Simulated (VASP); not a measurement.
A run of VASP 6.6.1 is set up as follows.

The input INCAR:

```
PREC = Accurate
ENCUT = 500
EDIFF = 1E-7
ISMEAR = 0
SIGMA = 0.2
LREAL = False
LASPH = True
NELM = 120
ALGO = Normal
ISIF = 3
LWAVE = False
LCHARG = False
GGA = PE
IBRION = 2
NSW = 36
EDIFFG = -0.08
GGA_COMPAT = False
NELMIN = 4
```

KPOINTS

```
regular mesh
0
Gamma
  5 5 5
```

Contents of POSCAR:

```
SiB5
1.0
    1.9157268400      1.1060454000      4.1989170100
   -1.9157268400      1.1060454000      4.1989170100
    0.0000000000     -2.2120908100      4.1989170100
Si B
1 5
Direct
    0.5000000000      0.5000000000      0.5000000000
    0.0000000000      0.0000000000      0.5000000000
    0.5000000000      0.0000000000      0.0000000000
    0.0000000000      0.5000000000      0.0000000000
    0.2662175900      0.2662175900      0.2662175900
    0.7337824100      0.7337824100      0.7337824100
```

Potentials or basis: VASP PAW PBE potentials, release 64 (Si, B).

Launch:

```console
$ cat potpaw_PBE.64/Si/POTCAR potpaw_PBE.64/B/POTCAR > POTCAR
$ mpirun -np 1 vasp_std > vasp.out
```

Question: What does it give for the space group after relaxing (to 0.1 Å)?

Answer: R-3m (No. 166).

Question: Estimate the relaxed cell.

Answer: a = 4.040 Å, b = 4.040 Å, c = 4.040 Å, α = 73.34°, β = 73.34°, γ = 73.34°.

Forces in eV/Å, atoms in the order of the input:
```
Si   0.000  0.000  0.000
B    0.000  0.000  0.000
B    0.000  0.000  0.000
B    0.000  0.000  0.000
B    0.000  0.000  0.003
B    0.000  0.000 -0.003
```

Caveat: the k points lie up to 0.33 Å⁻¹ apart in the final cell, too coarse for converged energies and pressures of a metal; an odd number of electrons without spin polarisation forces a metal; a magnetic or distorted state may lie lower.

Run time: the PBE cell relaxation behind this (6 atoms in its input) needed 4.1 min (wall time) on one MPI rank of Intel Xeon 8481C. The host was shared with other jobs.
